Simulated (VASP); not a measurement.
Set up this calculation in VASP 6.6.1, as the native input.

```yaml
Task: single point
Functional: PBE
Potentials_or_basis: VASP PAW PBE potentials, release 64 (Al, Ni, Pd)
Cutoff: 520 eV
k_mesh: 10 × 10 × 6
Occupations: gaussian, width 0.1 eV
Spin: no spin polarisation
Dipole_correction: no
Further_INCAR_settings: ALGO = Fast; EDIFF = 1e-07; NBANDS = 36
```

The structure of Al4Ni3Pd lies in POSCAR:

```
Al4Ni3Pd
1.0
    4.1439582000      0.0000000000      0.0000000000
    0.0000000000      4.1439582000      0.0000000000
    0.0000000000      0.0000000000      5.9459083000
Al Ni Pd
4 3 1
Direct
    0.5000000000      0.0000000000      0.7391910000
    0.5000000000      0.0000000000      0.2608090000
    0.0000000000      0.5000000000      0.7391910000
    0.0000000000      0.5000000000      0.2608090000
    0.0000000000      0.0000000000      0.5000000000
    0.0000000000      0.0000000000      0.0000000000
    0.5000000000      0.5000000000      0.5000000000
    0.5000000000      0.5000000000      0.0000000000
```

These files were run (other wordings do the same):

INCAR

```
SYSTEM = Al4Ni3Pd
PREC     = Accurate       ! precision mode
ENCUT    = 520            ! plane-wave cutoff, eV
EDIFF    = 1E-7           ! SCF threshold, eV
ISMEAR   = 0              ! smearing method
SIGMA    = 0.1            ! smearing width, eV
LREAL    = .FALSE.        ! projectors in reciprocal space
LASPH    = .TRUE.         ! aspherical terms in the spheres
NELM     = 60             ! most SCF steps
ALGO     = Fast           ! electronic algorithm
ISIF     = 2              ! what is computed and relaxed
LWAVE    = .FALSE.        ! write WAVECAR
LCHARG   = .FALSE.        ! write CHGCAR
GGA      = PE             ! functional
NBANDS   = 36             ! bands
```

KPOINTS

```
Automatic mesh
0
G
  10 10 6
  0 0 0
```

Potentials or basis: VASP PAW PBE potentials, release 64 (Al, Ni, Pd).

The run is started by

```bash
$ cat potpaw_PBE.64/Al/POTCAR potpaw_PBE.64/Ni/POTCAR potpaw_PBE.64/Pd/POTCAR > POTCAR
$ mpirun -np 1 vasp_std > vasp.out
```

It gave:

- Pressure: 0.0 GPa
- Largest force: 0.007 eV/Å
- Band gap on the k mesh: zero (bands 26 and 27 overlap by 2.76 eV)

Run time: 6.2 min on 1 thread of Intel(R) Xeon(R) 6975P-C (Granite Rapids), on a shared host, peak memory 0.4 GiB.
